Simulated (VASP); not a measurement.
# Co (Fm-3m) in VASP: further runs, part 2 of 2

VASP 6.6.1.

### 3 Relaxation of cell and atoms, PBE, collinear spin, ferromagnetic start

This run uses another cell than the first one, of 11.24 Å³/atom, 1.031 times its volume.

Contents of INCAR:

```
  PREC = Accurate
  ENCUT = 600
  EDIFF = 1E-6
  ISMEAR = 0
  SIGMA = 0.1
  LREAL = False
  LASPH = True
  NELM = 150
  ALGO = Fast
  ISIF = 3
  LWAVE = False
  LCHARG = False
  ISPIN = 2
  MAGMOM = 1.95
  LORBIT = 11
  LMAXMIX = 4
  GGA = PE
  IBRION = 2
  NSW = 80
  EDIFFG = -0.01
```

Contents of KPOINTS:

```
Automatic mesh
0
Gamma
  20 20 20
```

Contents of POSCAR:

```
Co
1.0
    0.0000000000      1.7781268206      1.7781268206
    1.7781268206      0.0000000000      1.7781268206
    1.7781268206      1.7781268206      0.0000000000
Co
1
Direct
    0.0000000000      0.0000000000      0.0000000000
```

Potentials or basis: VASP PAW PBE potentials, release 64 (Co).

Launch:

```console
$ cat potpaw_PBE.64/Co/POTCAR > POTCAR
$ mpirun -np 1 vasp_std > vasp.out
```

OUTCAR:

```text
PREC = Accurate
   ENCUT = 600
   EDIFF = 1E-6
   ISMEAR = 0
   LREAL = False
   LASPH = True
   NELM = 150
   ISIF = 3
   ISPIN = 2
   LORBIT = 11
   GGA = PE
   IBRION = 2
   NSW = 80
   EDIFFG = -0.01

 ion  position               nearest neighbor table
   1  0.000  0.000  0.000-

  LATTYP: Found a face centered cubic cell.
 ALAT       =     3.5562536412

  Lattice vectors:

 A1 = (   0.0000000000,   1.7781268206,   1.7781268206)
 A2 = (   1.7781268206,   0.0000000000,   1.7781268206)
 A3 = (   1.7781268206,   1.7781268206,   0.0000000000)

Analysis of symmetry for initial positions (statically):
=====================================================================
 Subroutine PRICEL returns:
 Original cell was already a primitive cell.

 Routine SETGRP: Setting up the symmetry group for a
 face centered cubic supercell.

 Subroutine GETGRP returns: Found 48 space group operations
 (whereof 48 operations were pure point group operations)
 out of a pool of 48 trial point group operations.

The static configuration has the point symmetry O_h .

Analysis of symmetry for dynamics (positions and initial velocities):
=====================================================================
 Subroutine PRICEL returns:
 Original cell was already a primitive cell.

 Routine SETGRP: Setting up the symmetry group for a
 face centered cubic supercell.

 Subroutine GETGRP returns: Found 48 space group operations
 (whereof 48 operations were pure point group operations)
 out of a pool of 48 trial point group operations.

The dynamic configuration has the point symmetry O_h .

Analysis of structural, dynamic, and magnetic symmetry:
=====================================================================
 Subroutine PRICEL returns:
 Original cell was already a primitive cell.

 Routine SETGRP: Setting up the symmetry group for a
 face centered cubic supercell.

 Subroutine GETGRP returns: Found 48 space group operations
 (whereof 48 operations were pure point group operations)
 out of a pool of 48 trial point group operations.

The overall configuration has the point symmetry O_h .

 Subroutine INISYM returns: Found 48 space group operations
 (whereof 48 operations are pure point group operations),
 and found     1 'primitive' translations

----------------------------------------------------------------------------------------

                                     Primitive cell

  volume of cell :      11.2439

  direct lattice vectors                    reciprocal lattice vectors
     0.000000000  1.778126821  1.778126821    -0.281194791  0.281194791  0.281194791
     1.778126821  0.000000000  1.778126821     0.281194791 -0.281194791  0.281194791
     1.778126821  1.778126821  0.000000000     0.281194791  0.281194791 -0.281194791

  length of vectors
     2.514651065  2.514651065  2.514651065     0.487043665  0.487043665  0.487043665

  position of ions in fractional coordinates (direct lattice)
     0.000000000  0.000000000  0.000000000

  ion indices of the primitive-cell ions
   primitive index   ion index
                 1           1

----------------------------------------------------------------------------------------

 KPOINTS: Automatic mesh

Automatic generation of k-mesh.
 Grid dimensions read from file:
 generate k-points for:   20   20   20

 Generating k-lattice:

  Cartesian coordinates                     Fractional coordinates (reciprocal lattice)
    -0.014059740  0.014059740  0.014059740     0.050000000  0.000000000  0.000000000
     0.014059740 -0.014059740  0.014059740     0.000000000  0.050000000  0.000000000
     0.014059740  0.014059740 -0.014059740     0.000000000  0.000000000  0.050000000

  Length of vectors
     0.024352183  0.024352183  0.024352183

  Shift w.r.t. Gamma in fractional coordinates (k-lattice)
     0.000000000  0.000000000  0.000000000

 Subroutine IBZKPT returns following result:
 ===========================================

 Found    256 irreducible k-points:

 Following reciprocal coordinates:
            Coordinates               Weight
  0.000000  0.000000  0.000000      1.000000
  0.050000  0.000000  0.000000      8.000000
  0.100000  0.000000  0.000000      8.000000
  0.150000  0.000000  0.000000      8.000000
  0.200000  0.000000  0.000000      8.000000
  0.250000  0.000000  0.000000      8.000000
[... 16 lines left out ...]
 -0.400000  0.050000  0.000000     24.000000
 -0.350000  0.050000  0.000000     24.000000
 [... further k-points ...]
   k-points           NKPTS =    256   k-points in BZ     NKDIM =    256   number of bands    NBANDS=      9
   number of dos      NEDOS =    301   number of ions     NIONS =      1
   total plane-waves  NPLWV =   8000
   dimension x,y,z NGX =    20 NGY =   20 NGZ =   20
   dimension x,y,z NGXF=    40 NGYF=   40 NGZF=   40
   ions per type =               1
   NGX,Y,Z   is equivalent  to a cutoff of  13.22, 13.22, 13.22 a.u.
   NGXF,Y,Z  is equivalent  to a cutoff of  26.44, 26.44, 26.44 a.u.
 SYSTEM =  unknown system
   PREC   = accura    normal or accurate (medium, high low for compatibility)
   ISTART =      0    job   : 0-new  1-cont  2-samecut
   ICHARG =      2    charge: 1-file 2-atom 10-const
   ISPIN  =      2    spin polarized calculation?
   LNONCOLLINEAR =      F non collinear calculations
   LSORBIT =      F    spin-orbit coupling
   LASPH  =      T    aspherical Exc in radial PAW
   ENCUT  =  600.0 eV  44.10 Ry    6.64 a.u.   5.02  5.02  5.02*2*pi/ulx,y,z
   NELM   =    150;   NELMIN=  2; NELMDL= -5     # of ELM steps
   EDIFF  = 0.1E-05   stopping-criterion for ELM
   LREAL  =      F    real-space projection
   EDIFFG = -.1E-01   stopping-criterion for IOM
   NSW    =     80    number of steps for IOM
   IBRION =      2    ionic relax: 0-MD 1-quasi-New 2-CG
   NFREE  =      1    steps in history (QN), initial steepest desc. (CG)
   ISIF   =      3    stress and relaxation
   ISYM   =      2    0-nonsym 1-usesym 2-fastsym
   POTIM  = 0.5000    time-step for ionic-motion
   TEBEG  =    0.0;   TEEND  =   0.0 temperature during run
   PSTRESS=    0.0 pullay stress
   NELECT =       9.0000    total number of electrons
   NUPDOWN=      -1.0000    fix difference up-down
   EMIN   =  10.00;   EMAX   =-10.00  energy-range for DOS
   EFERMI =   0.00;   METHOD = LEGACY
   ISMEAR =     0;   SIGMA  =   0.10  broadening in eV -4-tet -1-fermi 0-gaus
   EFERMI_NEDOS =   21; number of points for ismear=-14 and -15
   IALGO  =     68    algorithm
   IMIX   =      4    mixing-type and parameters
     AMIX     =   0.40;   BMIX     =  1.00
     AMIX_MAG =   1.60;   BMIX_MAG =  1.00
  volume/ion in A,a.u.               =      11.24        75.88
  Fermi-wavevector in a.u.,A,eV,Ry     =   1.520021  2.872423 31.435771  2.310464
  Thomas-Fermi vector in A             =   2.628928
   LORBIT       =     11    0 simple, 1 ext, 2 COOP (PROOUT), +10 PAW based schemes
   GGA     = PE    functional components
   LHFCALC =     F    Hartree Fock is set to
   AEXX    =    0.0000 exact exchange contribution
   IVDW    =     0    specifies the selected vdW correction
   LEPSILON=     F    determine dielectric tensor
   LRPA    =     F    only Hartree local field effects (RPA)
 conjugate gradient relaxation of ions
 spin polarized calculation
 RMM-DIIS sequential band-by-band and
 Gauss-broadening in eV      SIGMA  =   0.10
  energy-cutoff  :      600.00
  volume of cell :       11.24
 maximum number of plane-waves:       388
   NGX =  9   NGY =  9   NGZ =  9

--------------------------------------- Ionic step        1  -------------------------------------------

 number of electron       9.0000004 magnetization       1.6517421

 Free energy of the ion-electron system (eV)
  ---------------------------------------------------
  ext. energy  EPLUGINS =         0.00000000
  ---------------------------------------------------
  free energy    TOTEN  =        -7.01411291 eV

  energy without entropy =       -7.00778592  energy(sigma->0) =       -7.01094941

 E-fermi :   9.8675     XC(G=0): -13.1960

 val. band max:        9.8669777505   @ k =   0.3000   0.2000   0.0500
 cond. band min:       9.8680102672   @ k =  -0.2000   0.1000   0.0000
 fundamental gap:      0.0010325167
 Fermi energy:         9.8674732724

 spin component 1

 k-point     1 :       0.0000    0.0000    0.0000
  band No.  band energies     occupation
      1       1.0509      1.00000
      2       7.1901      1.00000
      3       7.1901      1.00000
      4       7.1901      1.00000
      5       8.1542      1.00000
      6       8.1542      1.00000
      7      32.5960      0.00000
      8      36.6664      0.00000
      9      36.6665      0.00000
[... 670 lines left out ...]
  energy  without entropy=       -7.0164683239  energy(sigma->0) =       -7.01944039

--------------------------------------- Ionic step        4  -------------------------------------------

 number of electron       8.9999996 magnetization       1.6338514

 Free energy of the ion-electron system (eV)
  ---------------------------------------------------
  ext. energy  EPLUGINS =         0.00000000
  ---------------------------------------------------
  free energy    TOTEN  =        -7.02241111 eV

  energy without entropy =       -7.01647270  energy(sigma->0) =       -7.01944191

 E-fermi :  10.3452     XC(G=0): -13.3998

 val. band max:       10.3407498141   @ k =   0.3000   0.2000   0.0500
 cond. band min:      10.3467029156   @ k =   0.4000   0.2500   0.0000
 fundamental gap:      0.0059531015
 Fermi energy:        10.3451807361

 spin component 1

 k-point     1 :       0.0000    0.0000    0.0000
  band No.  band energies     occupation
      1       1.3304      1.00000
      2       7.6275      1.00000
      3       7.6275      1.00000
      4       7.6275      1.00000
      5       8.6623      1.00000
      6       8.6623      1.00000
      7      33.3751      0.00000
      8      37.7133      0.00000
      9      37.7133      0.00000
[... 596 lines left out ...]
  FREE ENERGIE OF THE ION-ELECTRON SYSTEM (eV)
  ---------------------------------------------------
  free  energy   TOTEN  =        -7.0224111091 eV

  energy  without entropy=       -7.0164727037  energy(sigma->0) =       -7.01944191

 reached required accuracy - stopping structural energy minimisation

 total charge

# of ion       s       p       d       tot
------------------------------------------
    1        0.490   0.523   7.257   8.270

 magnetization (x)

# of ion       s       p       d       tot
------------------------------------------
    1       -0.013  -0.049   1.713   1.651
```

OSZICAR:

```text
N       E                     dE             d eps       ncg     rms          rms(c)
DAV:   1     0.222578292353E+02    0.22258E+02   -0.46115E+03  9288   0.132E+03
DAV:   2    -0.757224884831E+01   -0.29830E+02   -0.28634E+02  9329   0.158E+02
[... 33 lines left out ...]
   3 F= -.70224124E+01 E0= -.70194404E+01  d E =-.829954E-02  mag=     1.6342
       N       E                     dE             d eps       ncg     rms          rms(c)
DAV:   1    -0.702246589925E+01   -0.53520E-04   -0.10585E-03 12221   0.551E-01    0.595E-02
RMM:   2    -0.702242141754E+01    0.44482E-04   -0.15909E-04  9216   0.207E-01    0.395E-02
RMM:   3    -0.702241192803E+01    0.94895E-05   -0.19953E-05  9155   0.842E-02    0.188E-02
RMM:   4    -0.702241110912E+01    0.81891E-06   -0.52132E-07  5629   0.943E-03
   4 F= -.70224111E+01 E0= -.70194419E+01  d E =-.829820E-02  mag=     1.6339
```

CONTCAR:

```text
Co
   1.00000000000000
     0.0000000000000000    1.7575572600143163    1.7575572600143163
     1.7575572600143163   -0.0000000000000000    1.7575572600143163
     1.7575572600143163    1.7575572600143163   -0.0000000000000000
  Co
     1
Direct
     0.0000000000000000    1.0000000000000000    0.0000000000000000

  0.00000000E+00  0.00000000E+00  0.00000000E+00
```

Wall time 62 s (1 thread of Intel Xeon 6975P-C (Granite Rapids), shared host); peak memory 0.19 GiB.

What came out:

```yaml
Free_energy: -7.0224 eV
Relaxed_volume: 10.86 Å³/atom
Relaxed_cell: a = 2.486 Å, b = 2.486 Å, c = 2.486 Å, α = 60.00°, β = 60.00°, γ = 60.00°
Space_group_after_relaxing_to_0.05_Å: Fm-3m (No. 225)
Energy_gained_by_relaxing: 8.3 meV/atom
Ionic_steps: 4
Pressure_after_relaxing: 0.1 GPa
Net_moment: 1.63 μB per cell
Site_moments: Co +1.65 μB
Valence_electrons_inside_the_program's_atomic_spheres: Co 8.27
```

The path:
| step | energy change (eV) | largest force (eV/Å) | pressure (GPa) | volume (Å³) |
| --- | --- | --- | --- | --- |
| 1 | 0.0000 | 0.0000 | -6.74 | 11.24 |
| 2 | 0.0009 | 0.0000 | 8.19 | 10.49 |
| 3 | -0.0083 | 0.0000 | -0.16 | 10.87 |
| 4 | -0.0083 | 0.0000 | 0.14 | 10.86 |

Final structure:
```yaml
crystal:
  lattice:
    - [0.00000, 1.75756, 1.75756]
    - [1.75756, 0.00000, 1.75756]
    - [1.75756, 1.75756, 0.00000]
  atoms:
    - { symbol: Co, position: [0.00000, 0.00000, 0.00000] }
```
